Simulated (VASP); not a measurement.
# Cu2SiHgSe4 (Pmn2_1) in VASP: a series of runs

The runs below take Cu2SiHgSe4 through relaxation of cell and atoms, with LDA.

Program: VASP 6.6.1. These are calculated values, not measurements. Logs are shortened: lines on timing, memory, paths and dates and some standing lists are left out, and cuts for length are marked.

## 1. The cell of the first run

Symmetry: Pmn2_1, No. 31, orthorhombic system. The conventional cell has a = 8.124 Å, b = 6.861 Å, c = 6.650 Å, α = 90.00°, β = 90.00°, γ = 90.00°. Si (site symmetry m) has 4 Se at 2.32 to 2.34 Å within 3.1 Å. Within 3.2 Å of Cu (site symmetry 1) lie 4 Se at 2.41 to 2.46 Å. Hg (site symmetry m) has 4 Se at 2.69 to 2.75 Å within 3.5 Å. Within 3.1 Å of Se (site symmetry m) lie 1 Si at 2.33 Å and 2 Cu at 2.45 Å and 1 Hg at 2.69 Å. Within 3.1 Å of Se (site symmetry 1) lie 1 Si at 2.32 Å and 2 Cu at 2.42 to 2.46 Å and 1 Hg at 2.75 Å. Se (site symmetry m) has 1 Si at 2.34 Å and 2 Cu at 2.41 Å and 1 Hg at 2.70 Å within 3.1 Å.

## 2. Relaxation of cell and atoms, LDA

File INCAR:

```
SYSTEM = Cu2SiHgSe4
  ALGO = Normal
  EDIFF = 1E-6
  EDIFFG = -0.01
  ENCUT = 600
  IBRION = 2
  ISIF = 3
  ISMEAR = 1
  KPAR = 8
  LASPH = .TRUE.
  LCHARG = .FALSE.
  LREAL = .FALSE.
  LWAVE = .FALSE.
  NELM = 80
  NSW = 90
  PREC = Accurate
  SIGMA = 0.1
```

File KPOINTS:

```
k-points
0
G
  6 6 6
  0 0 0
```

File POSCAR:

```
Cu2SiHgSe4
1.0
    8.1244110000      0.0000000000      0.0000000000
    0.0000000000      6.8606020000      0.0000000000
    0.0000000000      0.0000000000      6.6503500000
Si Cu Hg Se
2 4 2 8
Direct
    0.0000000000      0.6788950000      0.0003110000
    0.5000000000      0.3211050000      0.5003110000
    0.2474540000      0.8238080000      0.5113910000
    0.2525460000      0.1761920000      0.0113910000
    0.7474540000      0.1761920000      0.0113910000
    0.7525460000      0.8238080000      0.5113910000
    0.0000000000      0.3490480000      0.5138330000
    0.5000000000      0.6509520000      0.0138330000
    0.0000000000      0.3489860000      0.9178490000
    0.5000000000      0.6510140000      0.4178490000
    0.2269890000      0.8447380000      0.8738020000
    0.2730110000      0.1552620000      0.3738020000
    0.7269890000      0.1552620000      0.3738020000
    0.7730110000      0.8447380000      0.8738020000
    0.0000000000      0.7085270000      0.3501210000
    0.5000000000      0.2914730000      0.8501210000
```

Potentials or basis: VASP PAW LDA potentials, release 64 (Si, Cu, Hg, Se).

Command:

```bash
> cat potpaw_LDA.64/Si/POTCAR potpaw_LDA.64/Cu/POTCAR potpaw_LDA.64/Hg/POTCAR potpaw_LDA.64/Se/POTCAR > POTCAR
> mpirun -np 8 vasp_std > vasp.out
```

OUTCAR:

```text
SYSTEM = Cu2SiHgSe4
   EDIFF = 1E-6
   EDIFFG = -0.01
   ENCUT = 600
   IBRION = 2
   ISIF = 3
   ISMEAR = 1
   LASPH = .TRUE.
   LREAL = .FALSE.
   NELM = 80
   NSW = 90
   PREC = Accurate

 ion  position               nearest neighbor table
   1  0.000  0.679  0.000-  11 2.32  14 2.32   9 2.33  15 2.34
   2  0.500  0.321  0.500-  12 2.32  13 2.32  10 2.33  16 2.34
   3  0.247  0.824  0.511-  15 2.41  11 2.42  10 2.45  12 2.46
   4  0.253  0.176  0.011-  16 2.41  12 2.42   9 2.45  11 2.46
   5  0.747  0.176  0.011-  16 2.41  13 2.42   9 2.45  14 2.46
   6  0.753  0.824  0.511-  15 2.41  14 2.42  10 2.45  13 2.46
[... 8 lines left out ...]
  15  0.000  0.709  0.350-   1 2.34   3 2.41   6 2.41   7 2.70
  16  0.500  0.291  0.850-   2 2.34   4 2.41   5 2.41   8 2.70

  LATTYP: Found a simple orthorhombic cell.
 ALAT       =     6.6503500000
 B/A-ratio  =     1.0316151781
 C/A-ratio  =     1.2216516424

  Lattice vectors:

 A1 = (   0.0000000000,   0.0000000000,  -6.6503500000)
 A2 = (   0.0000000000,   6.8606020000,   0.0000000000)
 A3 = (   8.1244110000,   0.0000000000,   0.0000000000)

Analysis of symmetry for initial positions (statically):
=====================================================================
 Subroutine PRICEL returns:
 Original cell was already a primitive cell.

 Routine SETGRP: Setting up the symmetry group for a
 simple orthorhombic supercell.

 Subroutine GETGRP returns: Found  4 space group operations
 (whereof  2 operations were pure point group operations)
 out of a pool of  8 trial point group operations.

The static configuration has the point symmetry C_1h.
 The point group associated with its full space group is C_2v.

Analysis of symmetry for dynamics (positions and initial velocities):
=====================================================================
 Subroutine PRICEL returns:
 Original cell was already a primitive cell.

 Routine SETGRP: Setting up the symmetry group for a
 simple orthorhombic supercell.

 Subroutine GETGRP returns: Found  4 space group operations
 (whereof  2 operations were pure point group operations)
 out of a pool of  8 trial point group operations.

The dynamic configuration has the point symmetry C_1h.
 The point group associated with its full space group is C_2v.

 Subroutine INISYM returns: Found  4 space group operations
 (whereof  2 operations are pure point group operations),
 and found     1 'primitive' translations

----------------------------------------------------------------------------------------

                                     Primitive cell

  volume of cell :     370.6795

  direct lattice vectors                    reciprocal lattice vectors
[... 115 lines left out ...]
   EDIFF  = 0.1E-05   stopping-criterion for ELM
   LREAL  =      F    real-space projection
   EDIFFG = -.1E-01   stopping-criterion for IOM
   NSW    =     90    number of steps for IOM
   IBRION =      2    ionic relax: 0-MD 1-quasi-New 2-CG
   NFREE  =      1    steps in history (QN), initial steepest desc. (CG)
   ISIF   =      3    stress and relaxation
   ISYM   =      2    0-nonsym 1-usesym 2-fastsym
   POTIM  = 0.5000    time-step for ionic-motion
   TEBEG  =    0.0;   TEEND  =   0.0 temperature during run
   PSTRESS=    0.0 pullay stress
   NELECT =     124.0000    total number of electrons
   NUPDOWN=      -1.0000    fix difference up-down
   EMIN   =  10.00;   EMAX   =-10.00  energy-range for DOS
   EFERMI =   0.00;   METHOD = LEGACY
   ISMEAR =     1;   SIGMA  =   0.10  broadening in eV -4-tet -1-fermi 0-gaus
   EFERMI_NEDOS =   21; number of points for ismear=-14 and -15
   IALGO  =     38    algorithm
   IMIX   =      4    mixing-type and parameters
     AMIX     =   0.40;   BMIX     =  1.00
     AMIX_MAG =   1.60;   BMIX_MAG =  1.00
  volume/ion in A,a.u.               =      23.17       156.34
  Fermi-wavevector in a.u.,A,eV,Ry     =   1.136447  2.147573 17.572085  1.291512
  Thomas-Fermi vector in A             =   2.273152
   LORBIT       =      0    0 simple, 1 ext, 2 COOP (PROOUT), +10 PAW based schemes
   GGA     = CA    functional components
   LHFCALC =     F    Hartree Fock is set to
   AEXX    =    0.0000 exact exchange contribution
   IVDW    =     0    specifies the selected vdW correction
   LEPSILON=     F    determine dielectric tensor
   LRPA    =     F    only Hartree local field effects (RPA)
 conjugate gradient relaxation of ions
 non-spin polarized calculation
 Methfessel and Paxton  Order N= 1 SIGMA  =   0.10
  energy-cutoff  :      600.00
  volume of cell :      370.68
 maximum number of plane-waves:     12406
 NGX is ok and might be reduce to    70
   NGX = 33   NGY = 27   NGZ = 27

--------------------------------------- Ionic step        1  -------------------------------------------

 number of electron     123.9999989 magnetization

 Free energy of the ion-electron system (eV)
  ---------------------------------------------------
  ext. energy  EPLUGINS =         0.00000000
  ---------------------------------------------------
  free energy    TOTEN  =       -69.95938936 eV

  energy without entropy =      -69.96095612  energy(sigma->0) =      -69.95991162

 E-fermi :   3.2553     XC(G=0):  -9.7257

 val. band max:        3.2425279344   @ k =   0.0000   0.5000   0.0000
 cond. band min:       3.2747036174   @ k =   0.0000   0.0000   0.0000
 fundamental gap:      0.0321756830
 Fermi energy:         3.2553344676

 k-point     1 :       0.0000    0.0000    0.0000
  band No.  band energies     occupation
      1     -11.1998      2.00000
      2     -10.7368      2.00000
      3     -10.0778      2.00000
      4     -10.0450      2.00000
      5     -10.0191      2.00000
      6      -9.9089      2.00000
[... 1982 lines left out ...]
  FREE ENERGIE OF THE ION-ELECTRON SYSTEM (eV)
  ---------------------------------------------------
  free  energy   TOTEN  =       -70.3881314281 eV

  energy  without entropy=      -70.3893012138  energy(sigma->0) =      -70.38852136

[... ionic steps 4 to 28 ...]

--------------------------------------- Ionic step       29  -------------------------------------------

 number of electron     123.9999999 magnetization

------------------------ aborting loop because EDIFF is reached ----------------------------------------
[... 95 lines left out ...]
--------------------------------------- Ionic step       31  -------------------------------------------

 number of electron     123.9999999 magnetization

 Free energy of the ion-electron system (eV)
  ---------------------------------------------------
  ext. energy  EPLUGINS =         0.00000000
  ---------------------------------------------------
  free energy    TOTEN  =       -70.42713976 eV

  energy without entropy =      -70.42818782  energy(sigma->0) =      -70.42748911

 E-fermi :   4.0869     XC(G=0): -10.0699

 val. band max:        4.0832886034   @ k =   0.0000   0.0000   0.0000
 cond. band min:       4.1472048197   @ k =   0.0000   0.0000   0.0000
 fundamental gap:      0.0639162163
 Fermi energy:         4.0869486452

 k-point     1 :       0.0000    0.0000    0.0000
  band No.  band energies     occupation
      1     -10.8713      2.00000
      2     -10.2934      2.00000
      3      -9.6465      2.00000
      4      -9.6030      2.00000
      5      -9.5642      2.00000
      6      -9.4282      2.00000
[... 1882 lines left out ...]
  FREE ENERGIE OF THE ION-ELECTRON SYSTEM (eV)
  ---------------------------------------------------
  free  energy   TOTEN  =       -70.4271397577 eV

  energy  without entropy=      -70.4281878211  energy(sigma->0) =      -70.42748911

 reached required accuracy - stopping structural energy minimisation
```

Run time: 62 min. Hardware: 8 MPI ranks of Intel Xeon 6975P-C (Granite Rapids), shared host; peak memory 1.7 GiB.

What came out:

```
Free energy                           : -70.4271 eV
Relaxed volume                        : 21.46 Å³/atom
Relaxed cell                          : a = 7.905 Å, b = 6.703 Å, c = 6.480 Å, α = 90.00°, β = 90.00°, γ = 90.00°
Space group after relaxing (to 0.1 Å) : Pmn2_1 (No. 31)
Energy gained by relaxing             : 29.2 meV/atom
Ionic steps                           : 31
Pressure after relaxing               : 0.0 GPa
Largest force after relaxing          : 0.008 eV/Å
Band gap on the k mesh                : 0.06 eV
```

Forces on the atoms (eV/Å):
```
Si   0.000 -0.001 -0.006
Si   0.000  0.001 -0.006
Cu   0.004  0.001  0.003
Cu  -0.004 -0.001  0.003
Cu   0.004 -0.001  0.003
Cu  -0.004  0.001  0.003
Hg   0.000  0.006  0.000
Hg   0.000 -0.006  0.000
Se   0.000 -0.004 -0.001
Se   0.000  0.004 -0.001
Se  -0.002 -0.004  0.004
Se   0.002  0.004  0.004
Se  -0.002  0.004  0.004
Se   0.002 -0.004  0.004
Se   0.000  0.003 -0.008
Se   0.000 -0.003 -0.008
```

The path:
```
step  energy change (eV)  largest force (eV/Å)  pressure (GPa)  volume (Å³)
   1              0.0000                0.2622           -4.73       370.68
   2             -0.3742                0.3966            2.15       335.17
   3             -0.4287                0.3191            0.10       343.86
   4             -0.4561                0.1255            0.05       343.24
   5             -0.4608                0.0824            0.06       342.86
   6             -0.4626                0.0622           -0.04       343.25
   7             -0.4634                0.0605           -0.11       343.61
   8             -0.4647                0.0402            0.00       343.26
   9             -0.4656                0.0444            0.10       342.82
  10             -0.4657                0.0493            0.13       342.66
  11             -0.4665                0.0406            0.01       343.02
  12             -0.4668                0.0383           -0.04       343.25
  13             -0.4668                0.0424           -0.13       343.70
  14             -0.4669                0.0383            0.00       343.40
  15             -0.4668                0.0406           -0.11       343.60
  16             -0.4669                0.0389           -0.04       343.47
  17             -0.4673                0.0285           -0.01       343.36
  18             -0.4674                0.0286           -0.04       343.33
  19             -0.4676                0.0193            0.07       343.04
  20             -0.4676                0.0176            0.05       343.01
  21             -0.4676                0.0164            0.03       342.95
  22             -0.4675                0.0130            0.10       342.84
  23             -0.4676                0.0154            0.01       342.92
  24             -0.4676                0.0140            0.05       342.88
  25             -0.4677                0.0102            0.03       343.10
  26             -0.4677                0.0108            0.03       343.14
  27             -0.4677                0.0129           -0.04       343.20
  28             -0.4677                0.0119           -0.01       343.16
  29             -0.4677                0.0115            0.05       343.15
  30             -0.4677                0.0100           -0.09       343.58
  31             -0.4678                0.0085           -0.02       343.36
```

Final structure:
```yaml
crystal:
  lattice:
    - [7.90519, 0.00000, 0.00000]
    - [0.00000, 6.70348, 0.00000]
    - [0.00000, 0.00000, 6.47951]
  atoms:
    - { symbol: Si, position: [0.00000, 0.67765, 0.00408] }
    - { symbol: Si, position: [0.50000, 0.32235, 0.50408] }
    - { symbol: Cu, position: [0.25176, 0.82632, 0.50986] }
    - { symbol: Cu, position: [0.24824, 0.17368, 0.00986] }
    - { symbol: Cu, position: [0.75176, 0.17368, 0.00986] }
    - { symbol: Cu, position: [0.74824, 0.82632, 0.50986] }
    - { symbol: Hg, position: [0.00000, 0.34890, 0.51038] }
    - { symbol: Hg, position: [0.50000, 0.65110, 0.01038] }
    - { symbol: Se, position: [0.00000, 0.34564, 0.91579] }
    - { symbol: Se, position: [0.50000, 0.65436, 0.41579] }
    - { symbol: Se, position: [0.22885, 0.84581, 0.87239] }
    - { symbol: Se, position: [0.27115, 0.15419, 0.37239] }
    - { symbol: Se, position: [0.72885, 0.15419, 0.37239] }
    - { symbol: Se, position: [0.77115, 0.84581, 0.87239] }
    - { symbol: Se, position: [0.00000, 0.71213, 0.35776] }
    - { symbol: Se, position: [0.50000, 0.28787, 0.85776] }
```

Caveat: spin-orbit coupling is left out, which moves the levels of the heavy elements.

## 3. Relaxation of cell and atoms, LDA

This run uses another cell than the first one, of 21.46 Å³/atom.

Edit INCAR of step 2 so:

```diff
@@ -2,4 +2,4 @@
   ALGO = Normal
-  EDIFF = 1E-6
-  EDIFFG = -0.01
+  EDIFF = 1E-7
+  EDIFFG = -0.005
   ENCUT = 600
```

KPOINTS is that of step 2.

File POSCAR:

```
Cu2SiHgSe4                              
1.0
    7.9051929357      0.0000000000      0.0000000000
    0.0000000000      6.7034764161      0.0000000000
    0.0000000000      0.0000000000      6.4795130287
  Si              Cu              Hg              Se            
     2     4     2     8
Direct
     0.0000000000000000    0.6776537262826969    0.0040790632973786
     0.5000000000000000    0.3223462737173027    0.5040790632973715
     0.2517578214807071    0.8263183556421764    0.5098583512783448
     0.2482421785192929    0.1736816443578237    0.0098583512783450
     0.7517578214807071    0.1736816443578237    0.0098583512783450
     0.7482421785192929    0.8263183556421764    0.5098583512783448
     0.0000000000000000    0.3489013174082092    0.5103790893717783
     0.5000000000000000    0.6510986825917907    0.0103790893717784
     0.0000000000000000    0.3456414999270260    0.9157914232750743
     0.5000000000000000    0.6543585000729738    0.4157914232750741
     0.2288483642385311    0.8458136381153631    0.8723878984999400
     0.2711516357614691    0.1541863618846368    0.3723878984999398
     0.7288483642385313    0.1541863618846368    0.3723878984999398
     0.7711516357614687    0.8458136381153631    0.8723878984999400
     0.0000000000000000    0.7121307827447374    0.3577579244992007
     0.5000000000000000    0.2878692172552627    0.8577579244992009
```

Potentials or basis: VASP PAW LDA potentials, release 64 (Si, Cu, Hg, Se).

Command:

```bash
> cat potpaw_LDA.64/Si/POTCAR potpaw_LDA.64/Cu/POTCAR potpaw_LDA.64/Hg/POTCAR potpaw_LDA.64/Se/POTCAR > POTCAR
> mpirun -np 8 vasp_std > vasp.out
```

Run time: 25 min. Hardware: 8 MPI ranks of Intel Xeon 6975P-C (Granite Rapids), shared host; peak memory 1.5 GiB.

It converged, with:

```yaml
Free_energy: -70.4245 eV
Relaxed_volume: 21.46 Å³/atom
Relaxed_cell: a = 7.905 Å, b = 6.703 Å, c = 6.479 Å, α = 90.00°, β = 90.00°, γ = 90.00°
Space_group_after_relaxing_to_0.1_Å: Pmn2_1 (No. 31)
Energy_gained_by_relaxing: 0.0 meV/atom
Ionic_steps: 16
Pressure_after_relaxing: 0.0 GPa
Largest_force_after_relaxing: 0.005 eV/Å
Band_gap_on_the_k_mesh: 0.06 eV
```

Forces in eV/Å, atoms in the order of the input:
```
Si   0.000 -0.002 -0.004
Si   0.000  0.002 -0.004
Cu   0.004  0.002  0.000
Cu  -0.004 -0.002  0.000
Cu   0.004 -0.002  0.000
Cu  -0.004  0.002  0.000
Hg   0.000  0.000  0.001
Hg   0.000  0.000  0.001
Se   0.000  0.004  0.002
Se   0.000 -0.004  0.002
Se  -0.002 -0.003  0.003
Se   0.002  0.003  0.003
Se  -0.002  0.003  0.003
Se   0.002 -0.003  0.003
Se   0.000  0.001 -0.004
Se   0.000 -0.001 -0.004
```

Step by step:
```csv
step,energy change (eV),largest force (eV/Å),pressure (GPa),volume (Å³)
1,0.0000,0.0086,-0.02,343.36
2,0.0000,0.0073,0.03,343.20
3,0.0000,0.0071,0.03,343.22
4,0.0000,0.0072,0.01,343.23
5,-0.0001,0.0092,0.02,343.25
6,-0.0001,0.0072,-0.02,343.36
7,-0.0001,0.0068,-0.02,343.37
8,-0.0001,0.0066,-0.04,343.40
9,-0.0001,0.0070,-0.03,343.38
10,-0.0001,0.0075,-0.01,343.38
11,-0.0001,0.0058,-0.01,343.34
12,-0.0001,0.0068,0.02,343.22
13,-0.0001,0.0070,0.00,343.23
14,-0.0002,0.0068,0.00,343.26
15,-0.0002,0.0072,0.00,343.27
16,-0.0002,0.0047,0.00,343.29
```

Final structure:
```
CELL_PARAMETERS angstrom
7.90459 0.00000 0.00000
0.00000 6.70252 0.00000
0.00000 0.00000 6.47947
ATOMIC_POSITIONS crystal
Si 0.00000 0.67732 0.00382
Si 0.50000 0.32268 0.50382
Cu 0.25172 0.82646 0.51015
Cu 0.24828 0.17354 0.01015
Cu 0.75172 0.17354 0.01015
Cu 0.74828 0.82646 0.51015
Hg 0.00000 0.34995 0.51021
Hg 0.50000 0.65005 0.01021
Se 0.00000 0.34519 0.91560
Se 0.50000 0.65481 0.41560
Se 0.22896 0.84553 0.87257
Se 0.27104 0.15447 0.37257
Se 0.72896 0.15447 0.37257
Se 0.77104 0.84553 0.87257
Se 0.00000 0.71282 0.35743
Se 0.50000 0.28718 0.85743
```

Levels at points of the mesh, in eV from the valence-band top:
```csv
k point,band 59,band 60,band 61,band 62,band 63,band 64,band 65,band 66
"(0.00, 0.00, 0.00)",-0.34,-0.13,-0.06,0.00,0.06,0.78,2.02,2.47
"(0.50, 0.00, 0.00)",-0.59,-0.59,-0.50,-0.50,1.82,1.82,2.24,2.24
"(0.00, 0.50, 0.00)",-0.54,-0.54,-0.43,-0.08,1.02,1.21,1.92,1.93
"(0.50, 0.50, 0.00)",-0.78,-0.78,-0.73,-0.73,1.85,1.85,2.32,2.32
"(0.00, 0.00, 0.50)",-0.41,-0.41,-0.40,-0.40,0.97,0.97,1.89,1.89
"(0.50, 0.00, 0.50)",-0.96,-0.96,-0.87,-0.87,1.88,1.88,2.17,2.17
"(0.00, 0.50, 0.50)",-0.94,-0.94,-0.64,-0.64,1.08,1.08,1.85,1.85
"(0.50, 0.50, 0.50)",-1.32,-1.32,-0.79,-0.79,1.85,1.85,2.13,2.13
```

Caveat: spin-orbit coupling is left out, which moves the levels of the heavy elements.
